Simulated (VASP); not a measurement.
# LiMo (P-6m2) in VASP: density of states with PBE

Aim: the density of states of LiMo with PBE.

All numbers are computed with VASP 6.6.1; they aren't measurements. Logs are shortened: lines on timing, memory, paths and dates and some standing lists are left out, and cuts for length are marked.

### Step 1. The cell of the first run

The structure is hexagonal, space group P-6m2 (No. 187). Conventional cell: a = 2.673 Å, b = 2.673 Å, c = 5.005 Å, α = 90.00°, β = 90.00°, γ = 120.00°. Within 3.5 Å of Li (site symmetry -6m2) lie 6 Li at 2.67 Å and 6 Mo at 2.94 Å. Mo (site symmetry -6m2) has 6 Mo at 2.67 Å and 6 Li at 2.94 Å within 3.5 Å.

### Step 2. Density of states, PBE

The input, POSCAR:

```
LiMo
1.0
    2.6734593091      0.0000000000      0.0000000000
   -1.3367296546      2.3152836777      0.0000000000
    0.0000000000      0.0000000000      5.0047087813
Li Mo
1 1
Direct
    0.0000000000      0.0000000000      0.0000000000
    0.3333333333      0.6666666667      0.5000000000
```

The input, INCAR.step1:

```
SYSTEM = LiMo
PREC = Accurate
ENCUT = 520
EDIFF = 1E-7
ISMEAR = 0
SIGMA = 0.1
LREAL = .FALSE.
LASPH = .TRUE.
NELM = 100
ALGO = Normal
ISIF = 2
LWAVE = .FALSE.
LCHARG = .TRUE.
LMAXMIX = 4
GGA = PE
NBANDS = 16
```

The input, KPOINTS.step1:

```
Automatic mesh
0
G
  24 24 12
  0 0 0
```

The input, INCAR.step2:

```
SYSTEM = LiMo
PREC = Accurate
ENCUT = 520
EDIFF = 1E-7
ISMEAR = -5
SIGMA = 0.1
LREAL = .FALSE.
LASPH = .TRUE.
NELM = 100
ALGO = Normal
ISIF = 2
LWAVE = .FALSE.
LCHARG = .FALSE.
LMAXMIX = 4
GGA = PE
LORBIT = 10
NEDOS = 2001
ICHARG = 11
```

The input, KPOINTS.step2:

```
Automatic mesh
0
G
  36 36 18
  0 0 0
```

Potentials or basis: VASP PAW PBE potentials, release 64 (Li_sv, Mo_sv).

On the command line:

```console
$ cat potpaw_PBE.64/Li_sv/POTCAR potpaw_PBE.64/Mo_sv/POTCAR > POTCAR
$ cp INCAR.step1 INCAR
$ cp KPOINTS.step1 KPOINTS
$ mpirun -np 1 vasp_std > vasp.out
$ cp INCAR.step2 INCAR
$ cp KPOINTS.step2 KPOINTS
$ mpirun -np 1 vasp_std > vasp.out
```

OUTCAR:

```text
SYSTEM = LiMo
   PREC = Accurate
   ENCUT = 520
   EDIFF = 1E-7
   ISMEAR = -5
   LREAL = .FALSE.
   LASPH = .TRUE.
   NELM = 100
   ISIF = 2
   GGA = PE
   LORBIT = 10
   ICHARG = 11

 ion  position               nearest neighbor table
   1  0.000  0.000  0.000-   2 2.94   2 2.94   2 2.94   2 2.94   2 2.94   2 2.94
   2  0.333  0.667  0.500-   1 2.94   1 2.94   1 2.94   1 2.94   1 2.94   1 2.94

  LATTYP: Found a hexagonal cell.
 ALAT       =     2.6734593091
 C/A-ratio  =     1.8719973647

  Lattice vectors:

 A1 = (   2.6734593091,   0.0000000000,   0.0000000000)
 A2 = (  -1.3367296546,   2.3152836777,   0.0000000000)
 A3 = (   0.0000000000,   0.0000000000,   5.0047087813)

Analysis of symmetry for initial positions (statically):
=====================================================================
 Subroutine PRICEL returns:
 Original cell was already a primitive cell.

 Routine SETGRP: Setting up the symmetry group for a
 hexagonal supercell.

 Subroutine GETGRP returns: Found 12 space group operations
 (whereof 12 operations were pure point group operations)
 out of a pool of 24 trial point group operations.

The static configuration has the point symmetry D_3h.

Analysis of symmetry for dynamics (positions and initial velocities):
=====================================================================
 Subroutine PRICEL returns:
 Original cell was already a primitive cell.

 Routine SETGRP: Setting up the symmetry group for a
 hexagonal supercell.

 Subroutine GETGRP returns: Found 12 space group operations
 (whereof 12 operations were pure point group operations)
 out of a pool of 24 trial point group operations.

The dynamic configuration has the point symmetry D_3h.

 Subroutine INISYM returns: Found 12 space group operations
 (whereof 12 operations are pure point group operations),
 and found     1 'primitive' translations

----------------------------------------------------------------------------------------

                                     Primitive cell

  volume of cell :      30.9782

  direct lattice vectors                    reciprocal lattice vectors
     2.673459309  0.000000000  0.000000000     0.374047212  0.215956258  0.000000000
    -1.336729655  2.315283678  0.000000000     0.000000000  0.431912517  0.000000000
     0.000000000  0.000000000  5.004708781     0.000000000  0.000000000  0.199811826

  length of vectors
     2.673459309  2.673459309  5.004708781     0.431912517  0.431912517  0.199811826

  position of ions in fractional coordinates (direct lattice)
     0.000000000  0.000000000  0.000000000
     0.333333333  0.666666667  0.500000000

  ion indices of the primitive-cell ions
   primitive index   ion index
                 1           1
                 2           2

----------------------------------------------------------------------------------------

 KPOINTS: Automatic mesh

Automatic generation of k-mesh.
 Grid dimensions read from file:
 generate k-points for:   36   36   18

 Generating k-lattice:

  Cartesian coordinates                     Fractional coordinates (reciprocal lattice)
     0.010390200  0.005998785  0.000000000     0.027777778 -0.000000000  0.000000000
     0.000000000  0.011997570  0.000000000     0.000000000  0.027777778  0.000000000
     0.000000000  0.000000000  0.011100657     0.000000000  0.000000000  0.055555556

  Length of vectors
     0.011997570  0.011997570  0.011100657

  Shift w.r.t. Gamma in fractional coordinates (k-lattice)
     0.000000000  0.000000000  0.000000000

 TETIRR: Found  23589 inequivalent tetrahedra from   139968

 Subroutine IBZKPT returns following result:
 ===========================================

 Found   1270 irreducible k-points:

 Following reciprocal coordinates:
            Coordinates               Weight
  0.000000  0.000000  0.000000      1.000000
  0.027778  0.000000  0.000000      6.000000
  0.055556  0.000000  0.000000      6.000000
  0.083333  0.000000  0.000000      6.000000
  0.111111  0.000000  0.000000      6.000000
  0.138889  0.000000  0.000000      6.000000
[... 16 lines left out ...]
  0.111111  0.027778  0.000000     12.000000
  0.138889  0.027778  0.000000     12.000000
 [... further k-points ...]
   k-points           NKPTS =   1270   k-points in BZ     NKDIM =   1270   number of bands    NBANDS=     12
   number of dos      NEDOS =   2001   number of ions     NIONS =      2
   total plane-waves  NPLWV =  16000
   dimension x,y,z NGX =    20 NGY =   20 NGZ =   40
   dimension x,y,z NGXF=    40 NGYF=   40 NGZF=   80
   ions per type =               1   1
   NGX,Y,Z   is equivalent  to a cutoff of  12.44, 12.44, 13.29 a.u.
   NGXF,Y,Z  is equivalent  to a cutoff of  24.87, 24.87, 26.57 a.u.
 SYSTEM =  LiMo
   PREC   = accura    normal or accurate (medium, high low for compatibility)
   ISTART =      0    job   : 0-new  1-cont  2-samecut
   ICHARG =     11    charge: 1-file 2-atom 10-const
   ISPIN  =      1    spin polarized calculation?
   LNONCOLLINEAR =      F non collinear calculations
   LSORBIT =      F    spin-orbit coupling
   LASPH  =      T    aspherical Exc in radial PAW
   ENCUT  =  520.0 eV  38.22 Ry    6.18 a.u.   4.97  4.97  9.31*2*pi/ulx,y,z
   NELM   =    100;   NELMIN=  2; NELMDL=  0     # of ELM steps
   EDIFF  = 0.1E-06   stopping-criterion for ELM
   LREAL  =      F    real-space projection
   EDIFFG = 0.1E-05   stopping-criterion for IOM
   NSW    =      0    number of steps for IOM
   IBRION =     -1    ionic relax: 0-MD 1-quasi-New 2-CG
   NFREE  =      0    steps in history (QN), initial steepest desc. (CG)
   ISIF   =      2    stress and relaxation
   ISYM   =      2    0-nonsym 1-usesym 2-fastsym
   POTIM  = 0.5000    time-step for ionic-motion
   TEBEG  =    0.0;   TEEND  =   0.0 temperature during run
   PSTRESS=    0.0 pullay stress
   NELECT =      17.0000    total number of electrons
   NUPDOWN=      -1.0000    fix difference up-down
   EMIN   =  10.00;   EMAX   =-10.00  energy-range for DOS
   EFERMI =   0.00;   METHOD = LEGACY
   ISMEAR =    -5;   SIGMA  =   0.10  broadening in eV -4-tet -1-fermi 0-gaus
   EFERMI_NEDOS =   21; number of points for ismear=-14 and -15
   IALGO  =     38    algorithm
   IMIX   =      4    mixing-type and parameters
     AMIX     =   0.40;   BMIX     =  1.00
     AMIX_MAG =   1.60;   BMIX_MAG =  1.00
  volume/ion in A,a.u.               =      15.49       104.53
  Fermi-wavevector in a.u.,A,eV,Ry     =   1.340311  2.532821 24.441965  1.796434
  Thomas-Fermi vector in A             =   2.468634
   LORBIT       =     10    0 simple, 1 ext, 2 COOP (PROOUT), +10 PAW based schemes
   GGA     = PE    functional components
   LHFCALC =     F    Hartree Fock is set to
   AEXX    =    0.0000 exact exchange contribution
   IVDW    =     0    specifies the selected vdW correction
   LEPSILON=     F    determine dielectric tensor
   LRPA    =     F    only Hartree local field effects (RPA)
 non-spin polarized calculation
 Fermi weights with tetrahedron method with Bloechl corrections
  energy-cutoff  :      520.00
  volume of cell :       30.98
 maximum number of plane-waves:       861
 NGX is ok and might be reduce to    20

 number of electron      17.0000012 magnetization

 Free energy of the ion-electron system (eV)
  ---------------------------------------------------
  ext. energy  EPLUGINS =         0.00000000
  ---------------------------------------------------
  free energy    TOTEN  =       -11.96034491 eV

  energy without entropy =      -11.96034491  energy(sigma->0) =      -11.96034491

 E-fermi :   6.5698     XC(G=0): -10.6876

 val. band max:        6.5828324546   @ k =   0.2778   0.2222   0.3333
 cond. band min:       6.5670662549   @ k =   0.3333   0.2778   0.0556
 fundamental gap:     -0.0157661997
 Fermi energy:         6.5698084413

 k-point     1 :       0.0000    0.0000    0.0000
  band No.  band energies     occupation
      1     -54.2313      2.00000
      2     -38.7323      2.00000
      3     -28.3401      2.00000
      4     -27.3764      2.00000
      5     -27.3764      2.00000
      6       1.0926      2.00000
      7       3.3648      2.00000
      8       6.2344      2.00000
      9       6.2345      2.00000
     10       6.3022      2.00000
     11       9.5208      0.00000
     12       9.5208      0.00000

 k-point     2 :       0.0278    0.0000    0.0000
  band No.  band energies     occupation
      1     -54.2292      2.00000
      2     -38.7319      2.00000
      3     -28.3381      2.00000
      4     -27.3896      2.00000
      5     -27.3793      2.00000
      6       1.1249      2.00000
      7       3.3833      2.00000
      8       6.2039      2.00000
      9       6.2644      2.00000
     10       6.2748      2.00000
     11       9.5109      0.00000
     12       9.5410      0.00000

 k-point     3 :       0.0556    0.0000    0.0000
  band No.  band energies     occupation
      1     -54.2229      2.00000
      2     -38.7307      2.00000
      3     -28.3323      2.00000
      4     -27.4287      2.00000
      5     -27.3881      2.00000
      6       1.2205      2.00000
      7       3.4386      2.00000
      8       6.1163      2.00000
      9       6.1945      2.00000
     10       6.3538      2.00000
     11       9.4816      0.00000
     12       9.6008      0.00000

 k-point     4 :       0.0833    0.0000    0.0000
  band No.  band energies     occupation
      1     -54.2127      2.00000
      2     -38.7287      2.00000
      3     -28.3229      2.00000
      4     -27.4923      2.00000
      5     -27.4023      2.00000
      6       1.3745      2.00000
      7       3.5293      2.00000
      8       5.9829      2.00000
      9       6.0668      2.00000
     10       6.5018      1.74460
     11       9.4341      0.00000
     12       9.6984      0.00000

 k-point     5 :       0.1111    0.0000    0.0000
  band No.  band energies     occupation
      1     -54.1989      2.00000
      2     -38.7261      2.00000
      3     -28.3101      2.00000
      4     -27.5781      2.00000
      5     -27.4216      2.00000
      6       1.5790      2.00000
      7       3.6523      2.00000
      8       5.8230      2.00000
      9       5.8998      2.00000
     10       6.7066     -0.08636
     11       9.3704      0.00000
     12       9.8312      0.00000
[... 228 lines left out ...]
      1     -54.2168      2.00000
      2     -38.7295      2.00000
      3     -28.3266      2.00000
      4     -27.4668      2.00000
      5     -27.3970      2.00000
      6       1.3139      2.00000
      7       3.4934      2.00000
      8       6.0313      2.00000
      9       6.1171      2.00000
     10       6.4454      2.11818
     11       9.4508      0.00000
     12       9.6615      0.00000

 k-point    22 :       0.0833    0.0278    0.0000
  band No.  band energies     occupation
      1     -54.2048      2.00000
      2     -38.7272      2.00000
      3     -28.3155      2.00000
      4     -27.5411      2.00000
      5     -27.4141      2.00000
      6       1.4936      2.00000
      7       3.6012      2.00000
      8       5.8806      2.00000
      9       5.9702      2.00000
     10       6.6249      0.23639
     11       9.3930      0.00000
     12       9.7785      0.00000

 k-point    23 :       0.1111    0.0278    0.0000
  band No.  band energies     occupation
      1     -54.1893      2.00000
      2     -38.7242      2.00000
      3     -28.3012      2.00000
      4     -27.6359      2.00000
      5     -27.4361      2.00000
      6       1.7184      2.00000
      7       3.7381      2.00000
      8       5.7145      2.00000
      9       5.7890      2.00000
     10       6.8611      0.00000
     11       9.3196      0.00000
     12       9.9297      0.00000

 k-point    24 :       0.1389    0.0278    0.0000
  band No.  band energies     occupation
      1     -54.1707      2.00000
      2     -38.7207      2.00000
      3     -28.2840      2.00000
      4     -27.7478      2.00000
      5     -27.4621      2.00000
      6       1.9752      2.00000
      7       3.8903      2.00000
      8       5.5676      2.00000
      9       5.5824      2.00000
     10       7.1511      0.00000
     11       9.2335      0.00000
     12      10.1129      0.00000

 [... further k-points ...]

------------------------ aborting loop because EDIFF is reached ----------------------------------------

  FORCE on cell =-STRESS in cart. coord.  units (eV):
  Direction    XX          YY          ZZ          XY          YZ          ZX
  --------------------------------------------------------------------------------------
  -------------------------------------------------------------------------------------
  Total        0.0365512      0.0365512      0.0966345     -0.0000000      0.0000000      0.0000000
  in kB        1.8904080      1.8904080      4.9978863     -0.0000000      0.0000000      0.0000000
  external PRESSURE =       2.9262341 kB  Pullay stress =       0.0000000 kB

 VOLUME and BASIS-vectors are now :
 -----------------------------------------------------------------------------
  energy-cutoff  :      520.00
  volume of cell :       30.98
      direct lattice vectors                 reciprocal lattice vectors
     2.673459309  0.000000000  0.000000000     0.374047212  0.215956258  0.000000000
    -1.336729655  2.315283678  0.000000000     0.000000000  0.431912517  0.000000000
     0.000000000  0.000000000  5.004708781     0.000000000  0.000000000  0.199811826

 POSITION                                       TOTAL-FORCE (eV/Angst)
 -----------------------------------------------------------------------------------
      0.00000      0.00000      0.00000         0.000000      0.000000      0.000000
     -0.00000      1.54352      2.50235        -0.000000      0.000000      0.000000
 -----------------------------------------------------------------------------------
    total drift:                                0.001898     -0.001096     -0.000000

  FREE ENERGIE OF THE ION-ELECTRON SYSTEM (eV)
  ---------------------------------------------------
  free  energy   TOTEN  =       -11.9603449090 eV

  energy  without entropy=      -11.9603449090  energy(sigma->0) =      -11.96034491

 total charge

# of ion       s       p       d       tot
------------------------------------------
    1        2.038   0.073   0.000   2.111
    2        2.405   6.128   3.968  12.501
--------------------------------------------------
tot          4.443   6.200   3.968  14.612
```

Wall time 5.1 min (1 thread of Intel Xeon Platinum 8259CL at 2.50GHz (Skylake/Cascade Lake), shared host); peak memory 0.61 GiB.

Results:

```yaml
Valence_electrons_inside_the_program's_atomic_spheres: Li 2.11; Mo 12.50
```

Levels at points of the mesh, in eV from the Fermi level:
| k point | band 6 | band 7 | band 8 | band 9 | band 10 | band 11 | band 12 |
| --- | --- | --- | --- | --- | --- | --- | --- |
| (0.00, 0.00, 0.00) | -5.48 | -3.21 | -0.34 | -0.34 | -0.27 | 2.95 | 2.95 |
| (0.50, 0.00, 0.00) | -4.29 | -2.97 | -0.73 | 1.80 | 2.23 | 5.23 | 5.74 |
| (0.00, 0.00, 0.50) | -5.21 | -2.37 | -2.25 | -0.33 | -0.33 | 2.93 | 2.93 |
| (0.50, 0.00, 0.50) | -4.27 | -3.10 | 0.72 | 1.68 | 1.74 | 3.03 | 5.23 |

Caveat: the cutoff is under 1.25 times the usual one of these potentials, so pressure, stress and relaxed cells hold a basis-set (Pulay) error; tetrahedron occupations give inexact forces and stress in metals.
